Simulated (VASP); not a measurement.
Input of a VASP 6.6.1 run:

INCAR

```
PREC     = Accurate       # precision mode
ENCUT    = 750            # plane-wave cutoff, eV
EDIFF    = 1E-7           # SCF threshold, eV
ISMEAR   = 0              # smearing method
SIGMA    = 0.02           # smearing width, eV
LREAL    = False          # projectors in reciprocal space
LASPH    = True           # aspherical terms in the spheres
NELM     = 120            # most SCF steps
ALGO     = Normal         # electronic algorithm
ISIF     = 3              # what is computed and relaxed
LWAVE    = False          # write WAVECAR
LCHARG   = False          # write CHGCAR
GGA      = PE             # functional
IBRION   = 2              # ionic algorithm
NSW      = 80             # ionic steps
EDIFFG   = -0.01          # ionic threshold
GGA_COMPAT= False        
NELMIN   = 4
```

Contents of KPOINTS:

```
Automatic mesh
0
Gamma
  10 10 10
```

The input POSCAR:

```
LiH
1.0
    2.7070338705      0.0000000000      0.0000000000
    0.0000000000      2.7070338705      0.0000000000
    0.0000000000      0.0000000000      2.7070338705
Li H
1 1
Direct
    0.0000000000      0.0000000000      0.0000000000
    0.5000000000      0.5000000000      0.5000000000
```

Potentials or basis: VASP PAW PBE potentials, release 64 (Li_sv, H).

The run is started by

```sh
$ cat potpaw_PBE.64/Li_sv/POTCAR potpaw_PBE.64/H/POTCAR > POTCAR
$ mpirun -np 1 vasp_std > vasp.out
```

Question: Predict the relaxed volume.

Answer: 7.86 Å³/atom.

Question: Estimate the space group after relaxing (to 0.05 Å).

Answer: Pm-3m (No. 221).

Question: Estimate the relaxed cell.

Answer: a = 2.505 Å, b = 2.505 Å, c = 2.505 Å, α = 90.00°, β = 90.00°, γ = 90.00°.

Question: Predict the band gap on the k mesh.

Answer: 0.71 eV, indirect (least direct gap 4.21 eV).

Step by step:
| step | energy change (eV) | largest force (eV/Å) | pressure (GPa) | volume (Å³) |
| --- | --- | --- | --- | --- |
| 1 | 0.0000 | 0.0000 | -5.68 | 19.84 |
| 2 | -0.0326 | 0.0000 | -4.81 | 18.85 |
| 3 | -0.0786 | 0.0000 | -2.07 | 16.77 |
| 4 | -0.0220 | 0.0000 | 8.83 | 13.10 |
| 5 | -0.0855 | 0.0000 | -0.32 | 15.87 |
| 6 | -0.0857 | 0.0000 | 0.01 | 15.73 |

Caveat: the volume moved by over 15 % at a fixed basis, so the end points are rough. As with any semilocal functional, this PBE gap is likely too small.

Cost: the PBE cell relaxation behind this (2 atoms in its input) took 36 s of wall time on one MPI rank of Intel Xeon 8259CL. The host was shared with other jobs, which can slow a run.
